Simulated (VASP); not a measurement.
# Pr4O (Im-3m) in VASP: notebook

Pr4O is run at these levels: PBE; tasks: single point, relaxation of cell and atoms.

Program: VASP 6.6.1. These are calculated values, not measurements. Logs are shortened: lines on timing, memory, paths and dates and some standing lists are left out, and cuts for length are marked.

## 1. The cell of the first run

Symmetry: Im-3m, No. 229, cubic system. Conventional cell: a = 6.306 Å, b = 6.306 Å, c = 6.306 Å, α = 90.00°, β = 90.00°, γ = 90.00°. Within 3.6 Å of Pr (site symmetry -3m) lie 2 O at 2.73 Å and 6 Pr at 3.15 Å. O (site symmetry m-3m) has 8 Pr at 2.73 Å within 3.6 Å.

## 2. Single point, PBE

INCAR reads:

```
SYSTEM = Pr4O
  ALGO = Normal
  EDIFF = 1E-6
  ENCUT = 520
  GGA = PE
  ISIF = 2
  ISMEAR = 0
  LASPH = .TRUE.
  LCHARG = .TRUE.
  LELF = .TRUE.
  LREAL = .FALSE.
  LVHAR = .TRUE.
  LWAVE = .FALSE.
  NBANDS = 37
  NELM = 100
  PREC = Accurate
  SIGMA = 0.1
```

KPOINTS reads:

```
k-points
0
G
  4 4 4
  0 0 0
```

POSCAR reads:

```
Pr4O
1.0
   -3.1531850500      3.1531850500      3.1531850500
    3.1531850500     -3.1531850500      3.1531850500
    3.1531850500      3.1531850500     -3.1531850500
Pr O
4 1
Direct
    0.5000000000      0.5000000000      0.5000000000
    0.0000000000      0.0000000000      0.5000000000
    0.0000000000      0.5000000000      0.0000000000
    0.5000000000      0.0000000000      0.0000000000
    0.0000000000      0.0000000000      0.0000000000
```

Potentials or basis: VASP PAW PBE potentials, release 64 (Pr, O).

On the command line:

```sh
$ cat potpaw_PBE.64/Pr/POTCAR potpaw_PBE.64/O/POTCAR > POTCAR
$ mpirun -np 1 vasp_std > vasp.out
```

OUTCAR:

```text
SYSTEM = Pr4O
   EDIFF = 1E-6
   ENCUT = 520
   GGA = PE
   ISIF = 2
   ISMEAR = 0
   LASPH = .TRUE.
   LREAL = .FALSE.
   NELM = 100
   PREC = Accurate

 ion  position               nearest neighbor table
   1  0.500  0.500  0.500-   5 2.73   5 2.73   4 3.15   2 3.15   4 3.15   3 3.15   2 3.15   3 3.15

   2  0.000  0.000  0.500-   5 2.73   5 2.73   4 3.15   1 3.15   3 3.15   3 3.15   4 3.15   1 3.15

   3  0.000  0.500  0.000-   5 2.73   5 2.73   4 3.15   1 3.15   2 3.15   2 3.15   1 3.15   4 3.15

   4  0.500  0.000  0.000-   5 2.73   5 2.73   3 3.15   1 3.15   1 3.15   2 3.15   2 3.15   3 3.15

   5  0.000  0.000  0.000-   1 2.73   2 2.73   3 2.73   4 2.73   2 2.73   3 2.73   4 2.73   1 2.73

  LATTYP: Found a body centered cubic cell.
 ALAT       =     6.3063701000

  Lattice vectors:

 A1 = (  -3.1531850500,   3.1531850500,   3.1531850500)
 A2 = (   3.1531850500,  -3.1531850500,   3.1531850500)
 A3 = (   3.1531850500,   3.1531850500,  -3.1531850500)

Analysis of symmetry for initial positions (statically):
=====================================================================
 Subroutine PRICEL returns:
 Original cell was already a primitive cell.

 Routine SETGRP: Setting up the symmetry group for a
 body centered cubic supercell.

 Subroutine GETGRP returns: Found 48 space group operations
 (whereof 48 operations were pure point group operations)
 out of a pool of 48 trial point group operations.

The static configuration has the point symmetry O_h .

Analysis of symmetry for dynamics (positions and initial velocities):
=====================================================================
 Subroutine PRICEL returns:
 Original cell was already a primitive cell.

 Routine SETGRP: Setting up the symmetry group for a
 body centered cubic supercell.

 Subroutine GETGRP returns: Found 48 space group operations
 (whereof 48 operations were pure point group operations)
 out of a pool of 48 trial point group operations.

The dynamic configuration has the point symmetry O_h .

 Subroutine INISYM returns: Found 48 space group operations
 (whereof 48 operations are pure point group operations),
 and found     1 'primitive' translations

----------------------------------------------------------------------------------------

                                     Primitive cell

  volume of cell :     125.4031

  direct lattice vectors                    reciprocal lattice vectors
    -3.153185050  3.153185050  3.153185050     0.000000000  0.158569825  0.158569825
     3.153185050 -3.153185050  3.153185050     0.158569825  0.000000000  0.158569825
     3.153185050  3.153185050 -3.153185050     0.158569825  0.158569825  0.000000000

  length of vectors
     5.461476712  5.461476712  5.461476712     0.224251596  0.224251596  0.224251596

  position of ions in fractional coordinates (direct lattice)
     0.500000000  0.500000000  0.500000000
     0.000000000  0.000000000  0.500000000
     0.000000000  0.500000000  0.000000000
     0.500000000  0.000000000  0.000000000
     0.000000000  0.000000000  0.000000000

  ion indices of the primitive-cell ions
   primitive index   ion index
                 1           1
                 2           2
                 3           3
                 4           4
                 5           5

----------------------------------------------------------------------------------------

 KPOINTS: k-points

Automatic generation of k-mesh.
 Grid dimensions read from file:
 generate k-points for:    4    4    4

 Generating k-lattice:

  Cartesian coordinates                     Fractional coordinates (reciprocal lattice)
     0.000000000  0.039642456  0.039642456     0.250000000  0.000000000  0.000000000
     0.039642456  0.000000000  0.039642456     0.000000000  0.250000000  0.000000000
     0.039642456  0.039642456  0.000000000     0.000000000  0.000000000  0.250000000

  Length of vectors
     0.056062899  0.056062899  0.056062899

  Shift w.r.t. Gamma in fractional coordinates (k-lattice)
     0.000000000  0.000000000  0.000000000

 Subroutine IBZKPT returns following result:
 ===========================================

 Found      8 irreducible k-points:

 Following reciprocal coordinates:
            Coordinates               Weight
  0.000000  0.000000  0.000000      1.000000
  0.250000  0.000000  0.000000     12.000000
  0.500000  0.000000  0.000000      6.000000
  0.250000  0.250000  0.000000     24.000000
  0.250000  0.250000  0.250000      2.000000
 -0.250000  0.250000  0.250000      6.000000
  0.500000  0.500000  0.250000     12.000000
  0.500000  0.500000  0.500000      1.000000
   k-points           NKPTS =      8   k-points in BZ     NKDIM =      8   number of bands    NBANDS=     37
   number of dos      NEDOS =    301   number of ions     NIONS =      5
   total plane-waves  NPLWV =  74088
   dimension x,y,z NGX =    42 NGY =   42 NGZ =   42
   dimension x,y,z NGXF=    84 NGYF=   84 NGZF=   84
   ions per type =               4   1
   NGX,Y,Z   is equivalent  to a cutoff of  12.78, 12.78, 12.78 a.u.
   NGXF,Y,Z  is equivalent  to a cutoff of  25.57, 25.57, 25.57 a.u.
 SYSTEM =  Pr4O
   PREC   = accura    normal or accurate (medium, high low for compatibility)
   ISTART =      0    job   : 0-new  1-cont  2-samecut
   ICHARG =      2    charge: 1-file 2-atom 10-const
   ISPIN  =      1    spin polarized calculation?
   LNONCOLLINEAR =      F non collinear calculations
   LSORBIT =      F    spin-orbit coupling
   LASPH  =      T    aspherical Exc in radial PAW
   ENCUT  =  520.0 eV  38.22 Ry    6.18 a.u.  10.15 10.15 10.15*2*pi/ulx,y,z
   NELM   =    100;   NELMIN=  2; NELMDL= -5     # of ELM steps
   EDIFF  = 0.1E-05   stopping-criterion for ELM
   LREAL  =      F    real-space projection
   EDIFFG = 0.1E-04   stopping-criterion for IOM
   NSW    =      0    number of steps for IOM
   IBRION =     -1    ionic relax: 0-MD 1-quasi-New 2-CG
   NFREE  =      0    steps in history (QN), initial steepest desc. (CG)
   ISIF   =      2    stress and relaxation
   ISYM   =      2    0-nonsym 1-usesym 2-fastsym
   POTIM  = 0.5000    time-step for ionic-motion
   TEBEG  =    0.0;   TEEND  =   0.0 temperature during run
   PSTRESS=    0.0 pullay stress
   NELECT =      58.0000    total number of electrons
   NUPDOWN=      -1.0000    fix difference up-down
   EMIN   =  10.00;   EMAX   =-10.00  energy-range for DOS
   EFERMI =   0.00;   METHOD = LEGACY
   ISMEAR =     0;   SIGMA  =   0.10  broadening in eV -4-tet -1-fermi 0-gaus
   EFERMI_NEDOS =   21; number of points for ismear=-14 and -15
   IALGO  =     38    algorithm
   IMIX   =      4    mixing-type and parameters
     AMIX     =   0.40;   BMIX     =  1.00
     AMIX_MAG =   1.60;   BMIX_MAG =  1.00
  volume/ion in A,a.u.               =      25.08       169.25
  Fermi-wavevector in a.u.,A,eV,Ry     =   1.266042  2.392472 21.808259  1.602862
  Thomas-Fermi vector in A             =   2.399263
   LORBIT       =      0    0 simple, 1 ext, 2 COOP (PROOUT), +10 PAW based schemes
   GGA     = PE    functional components
   LHFCALC =     F    Hartree Fock is set to
   AEXX    =    0.0000 exact exchange contribution
   IVDW    =     0    specifies the selected vdW correction
   LEPSILON=     F    determine dielectric tensor
   LRPA    =     F    only Hartree local field effects (RPA)
 non-spin polarized calculation
 Gauss-broadening in eV      SIGMA  =   0.10
  energy-cutoff  :      520.00
  volume of cell :      125.40
 maximum number of plane-waves:      3408
 NGX is ok and might be reduce to    42
   NGX = 21   NGY = 21   NGZ = 21

 number of electron      57.9999998 magnetization

 Free energy of the ion-electron system (eV)
  ---------------------------------------------------
  ext. energy  EPLUGINS =         0.00000000
  ---------------------------------------------------
  free energy    TOTEN  =       -28.45455547 eV

  energy without entropy =      -28.23501192  energy(sigma->0) =      -28.34478369

 E-fermi :   7.2312     XC(G=0): -10.6891

 val. band max:        7.2263578045   @ k =   0.5000   0.5000   0.2500
 cond. band min:       7.2364539602   @ k =   0.5000   0.5000   0.2500
 fundamental gap:      0.0100961557
 Fermi energy:         7.2311818942

 k-point     1 :       0.0000    0.0000    0.0000
  band No.  band energies     occupation
      1     -28.9533      2.00000
      2     -28.4042      2.00000
      3     -28.4042      2.00000
      4     -28.4042      2.00000
      5     -11.8022      2.00000
      6     -11.8022      2.00000
[... 29 lines left out ...]
     36       7.5144      0.00006
     37       7.5145      0.00006

 k-point     2 :       0.2500    0.0000    0.0000
  band No.  band energies     occupation
      1     -28.8743      2.00000
      2     -28.4860      2.00000
      3     -28.4084      2.00000
      4     -28.4079      2.00000
      5     -12.4119      2.00000
      6     -11.7584      2.00000
[... 29 lines left out ...]
     36       7.4858      0.00032
     37       7.5244      0.00003

 k-point     3 :       0.5000    0.0000    0.0000
  band No.  band energies     occupation
      1     -28.6828      2.00000
      2     -28.6802      2.00000
      3     -28.4125      2.00000
      4     -28.4116      2.00000
      5     -12.6670      2.00000
      6     -11.7557      2.00000
[... 29 lines left out ...]
     36       7.4184      0.00812
     37       7.4240      0.00639

 k-point     4 :       0.2500    0.2500    0.0000
  band No.  band energies     occupation
      1     -28.7386      2.00000
      2     -28.5458      2.00000
      3     -28.5449      2.00000
      4     -28.3579      2.00000
      5     -12.6728      2.00000
      6     -11.5200      2.00000
[... 29 lines left out ...]
     36       7.4534      0.00167
     37       7.4876      0.00029

 k-point     5 :       0.2500    0.2500    0.2500
  band No.  band energies     occupation
      1     -28.5524      2.00000
      2     -28.5488      2.00000
      3     -28.5488      2.00000
      4     -28.5488      2.00000
      5     -12.4945      2.00000
      6     -10.8762      2.00000
[... 29 lines left out ...]
     36       7.3287      0.16776
     37       7.4143      0.00960

 k-point     6 :      -0.2500    0.2500    0.2500
  band No.  band energies     occupation
      1     -28.8159      2.00000
      2     -28.5411      2.00000
      3     -28.5411      2.00000
      4     -28.2776      2.00000
      5     -12.8514      2.00000
      6     -11.8371      2.00000
[... 29 lines left out ...]
     36       7.5193      0.00005
     37       7.5409      0.00001

 k-point     7 :       0.5000    0.5000    0.2500
  band No.  band energies     occupation
      1     -28.6775      2.00000
      2     -28.6762      2.00000
      3     -28.5966      2.00000
      4     -28.2243      2.00000
      5     -13.1087      2.00000
      6     -11.8357      2.00000
[... 29 lines left out ...]
     36       7.4728      0.00063
     37       7.5276      0.00003

 k-point     8 :       0.5000    0.5000    0.5000
  band No.  band energies     occupation
      1     -28.6721      2.00000
      2     -28.6721      2.00000
      3     -28.6721      2.00000
      4     -28.1455      2.00000
      5     -13.4104      2.00000
      6     -12.0109      2.00000
[... 29 lines left out ...]
     36       7.4517      0.00181
     37       7.5190      0.00005

------------------------ aborting loop because EDIFF is reached ----------------------------------------

  FORCE on cell =-STRESS in cart. coord.  units (eV):
  Direction    XX          YY          ZZ          XY          YZ          ZX
  --------------------------------------------------------------------------------------
  -------------------------------------------------------------------------------------
  Total       -8.9747300     -8.9747300     -8.9747300     -0.0000000     -0.0000000      0.0000000
  in kB     -114.6630813   -114.6630813   -114.6630813     -0.0000000     -0.0000000      0.0000000
  external PRESSURE =    -114.6630813 kB  Pullay stress =       0.0000000 kB

 VOLUME and BASIS-vectors are now :
 -----------------------------------------------------------------------------
  energy-cutoff  :      520.00
  volume of cell :      125.40
      direct lattice vectors                 reciprocal lattice vectors
    -3.153185050  3.153185050  3.153185050     0.000000000  0.158569825  0.158569825
     3.153185050 -3.153185050  3.153185050     0.158569825  0.000000000  0.158569825
     3.153185050  3.153185050 -3.153185050     0.158569825  0.158569825  0.000000000

 POSITION                                       TOTAL-FORCE (eV/Angst)
 -----------------------------------------------------------------------------------
      1.57659      1.57659      1.57659         0.000000     -0.000000      0.000000
      1.57659      1.57659     -1.57659        -0.000000      0.000000      0.000000
      1.57659     -1.57659      1.57659        -0.000000     -0.000000     -0.000000
     -1.57659      1.57659      1.57659         0.000000      0.000000     -0.000000
      0.00000      0.00000      0.00000         0.000000     -0.000000      0.000000
 -----------------------------------------------------------------------------------
    total drift:                               -0.000000     -0.000000      0.000000

  FREE ENERGIE OF THE ION-ELECTRON SYSTEM (eV)
  ---------------------------------------------------
  free  energy   TOTEN  =       -28.4545554709 eV

  energy  without entropy=      -28.2350119166  energy(sigma->0) =      -28.34478369
```

Run time: 3.2 min. Hardware: 1 thread of AMD EPYC 9R14 (Zen 4), shared host; peak memory 0.24 GiB.

What came out:

* Free energy: -28.4546 eV
* Pressure: -11.5 GPa
* Band gap on the k mesh: zero (band 29 reaches 7.32 eV, above the bottom of band 30 at 7.01 eV)

Levels at points of the mesh, in eV from the Fermi level:
| k point | band 24 | band 25 | band 26 | band 27 | band 28 | band 29 | band 30 | band 31 | band 32 | band 33 |
| --- | --- | --- | --- | --- | --- | --- | --- | --- | --- | --- |
| (0.00, 0.00, 0.00) | -1.21 | -1.21 | -0.15 | -0.15 | -0.15 | 0.03 | 0.03 | 0.03 | 0.15 | 0.15 |
| (0.50, 0.00, 0.00) | -0.59 | -0.53 | -0.39 | -0.04 | 0.01 | 0.04 | 0.04 | 0.09 | 0.13 | 0.14 |
| (0.50, 0.50, 0.50) | -0.33 | -0.33 | -0.23 | -0.23 | -0.23 | -0.22 | -0.22 | -0.20 | -0.15 | 0.05 |

Caveat: spin-orbit coupling is left out, which moves the levels of the heavy elements; the run has no spin polarisation; without U or exact exchange the f levels are misplaced, which can close gaps and shift moments and volumes.

## 3. Relaxation of cell and atoms, PBE

INCAR reads:

```
SYSTEM = Pr4O
PREC     = Accurate       ! precision mode
ENCUT    = 600            ! plane-wave cutoff, eV
EDIFF    = 1E-6           ! SCF threshold, eV
ISMEAR   = 0              ! smearing method
SIGMA    = 0.1            ! smearing width, eV
LREAL    = .FALSE.        ! projectors in reciprocal space
LASPH    = .TRUE.         ! aspherical terms in the spheres
NELM     = 80             ! most SCF steps
ALGO     = Normal         ! electronic algorithm
ISIF     = 3              ! what is computed and relaxed
LWAVE    = .FALSE.        ! write WAVECAR
LCHARG   = .FALSE.        ! write CHGCAR
GGA      = PE             ! functional
IBRION   = 2              ! ionic algorithm
NSW      = 90             ! ionic steps
EDIFFG   = -0.04          ! ionic threshold
```

KPOINTS reads:

```
Automatic mesh
0
G
  4 4 4
  0 0 0
```

POSCAR is that of step 2.

Potentials or basis: VASP PAW PBE potentials, release 64 (Pr, O).

On the command line:

```sh
$ cat potpaw_PBE.64/Pr/POTCAR potpaw_PBE.64/O/POTCAR > POTCAR
$ mpirun -np 1 vasp_std > vasp.out
```

It took 9.7 min on 1 thread of AMD EPYC 9R14 (Zen 4), shared host; peak memory 0.34 GiB.

Results (log left out):

| Property | Result |
| --- | --- |
| Free energy | -29.7878 eV |
| Relaxed volume | 19.39 Å³/atom |
| Relaxed cell | a = 5.013 Å, b = 5.013 Å, c = 5.013 Å, α = 109.47°, β = 109.47°, γ = 109.47° |
| Space group after relaxing (to 0.05 Å) | Im-3m (No. 229) |
| Energy gained by relaxing | 266.4 meV/atom |
| Ionic steps | 3 |
| Pressure after relaxing | -0.1 GPa |
| Band gap on the k mesh | zero (band 29 reaches 9.89 eV, above the bottom of band 30 at 9.35 eV) |

The path:
```tsv
step	energy change (eV)	largest force (eV/Å)	pressure (GPa)	volume (Å³)
1	0.0000	0.0000	-11.32	125.40
2	-1.3289	0.0000	1.03	95.90
3	-1.3319	0.0000	-0.14	96.97
```

Final structure:
```xyz
5
Lattice="-2.8942 2.8942 2.8942 2.8942 -2.8942 2.8942 2.8942 2.8942 -2.8942" Properties=species:S:1:pos:R:3 pbc="T T T"
Pr    1.4471    1.4471    1.4471
Pr    1.4471    1.4471   -1.4471
Pr    1.4471   -1.4471    1.4471
Pr   -1.4471    1.4471    1.4471
O     0.0000    0.0000    0.0000
```

Levels at points of the mesh, in eV from the Fermi level:
```tsv
k point	band 26	band 27	band 28	band 29	band 30	band 31
(0.00, 0.00, 0.00)	-0.26	-0.26	-0.26	0.04	0.04	0.04
(0.50, 0.00, 0.00)	-0.68	-0.12	0.01	0.05	0.13	0.17
(0.50, 0.50, 0.50)	-0.50	-0.50	-0.50	-0.43	-0.39	-0.39
```

Caveat: the electronic state changed during the relaxation; the volume moved by over 15 % at a fixed basis, so the end points are rough; spin-orbit coupling is left out, which moves the levels of the heavy elements; the run has no spin polarisation; without U or exact exchange the f levels are misplaced, which can close gaps and shift moments and volumes.
